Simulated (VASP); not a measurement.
Write the native input for VASP 6.6.1 that does the following.

- Task: single point
- Functional: PBE
- Potentials or basis: VASP PAW PBE potentials, release 64 (Ba_sv, Zr_sv, O)
- Cutoff: 600 eV
- k mesh: 6 × 6 × 6
- Occupations: fermi-dirac, width 0.1 eV
- Spin: no spin polarisation
- Dipole correction: no
- Further INCAR settings: ALGO = Normal; EDIFF = 1e-06; NBANDS = 28

The structure of BaZrO3 lies in POSCAR:

```
BaZrO3
1.0
    4.0820500000      0.0000000000      0.0000000000
    0.0000000000      4.0820500000      0.0000000000
    0.0000000000      0.0000000000      4.0820500000
Ba Zr O
1 1 3
Direct
    0.5000000000      0.5000000000      0.5000000000
    0.0000000000      0.0000000000      0.0000000000
    0.0000000000      0.0000000000      0.5000000000
    0.5000000000      0.0000000000      0.0000000000
    0.0000000000      0.5000000000      0.0000000000
```

One way to write it, as run:

INCAR

```
SYSTEM = BaZrO3
ALGO = Normal
EDIFF = 1E-6
ENCUT = 600
GGA = PE
GGA_COMPAT = .FALSE.
ISIF = 2
ISMEAR = -1
LASPH = .TRUE.
LCHARG = .FALSE.
LREAL = .FALSE.
LWAVE = .FALSE.
NBANDS = 28
NELM = 120
PREC = Accurate
SIGMA = 0.1
```

KPOINTS

```
k-points
0
G
  6 6 6
  0 0 0
```

Potentials or basis: VASP PAW PBE potentials, release 64 (Ba_sv, Zr_sv, O).

The run is started by

```bash
$ cat potpaw_PBE.64/Ba_sv/POTCAR potpaw_PBE.64/Zr_sv/POTCAR potpaw_PBE.64/O/POTCAR > POTCAR
$ mpirun -np 1 vasp_std > vasp.out
```

It gave:

```
Pressure               : 21.0 GPa
Band gap on the k mesh : 3.35 eV (least direct gap 3.47 eV)
```

Caveat: the cell stands under pressure; spin-orbit coupling is left out, which moves the levels of the heavy elements.

Run time: 40 s on 1 thread of Intel(R) Xeon(R) Processor (Emerald Rapids) (shared host), peak memory 0.23 GiB.
